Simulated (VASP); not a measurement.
ScPt3:

```xyz
4
Lattice="3.9580 0.0000 0.0000 0.0000 3.9580 0.0000 0.0000 0.0000 3.9580" Properties=species:S:1:pos:R:3 pbc="T T T"
Sc    0.0000    0.0000    0.0000
Pt    0.0000    1.9790    1.9790
Pt    1.9790    0.0000    1.9790
Pt    1.9790    1.9790    0.0000
```

Base run:

| Property | Result |
| --- | --- |
| Program | VASP 6.6.1 |
| Functional | BLYP |
| Potentials or basis | VASP PAW PBE potentials, release 64 (Sc_sv, Pt) |
| Cutoff | 500 eV |
| k mesh | 6 × 6 × 6 |
| Occupations | gaussian, width 0.1 eV |
| Spin | no spin polarisation |

Its results: band gap on the k mesh zero (an odd number of electrons rules out a gap without spin polarisation); pressure 20.4 GPa.

Problem. The run is repeated on the same cell with these changes: functional from BLYP to PBEsol. What comes out?

Solution. Band gap on the k mesh zero (an odd number of electrons rules out a gap without spin polarisation); pressure -1.1 GPa.

PBEsol binds more tightly than BLYP, so the same cell stands under less pressure.

Caveats: the PAW data sets were made with another functional, which shifts forces and pressure a little; spin-orbit coupling is left out, which moves the levels of the heavy elements; the cell stands under pressure (at least some runs).

Wall-clock times with 4 atoms in the input: PBEsol single point, 19 s; BLYP single point, 61 s. They ran on one MPI rank of Intel Xeon 8481C. Launch command: `mpirun -np 1 vasp_std > vasp.out`. The times give a sense of scale, and aren't a controlled comparison. The hosts were shared with other jobs, which can slow a run.
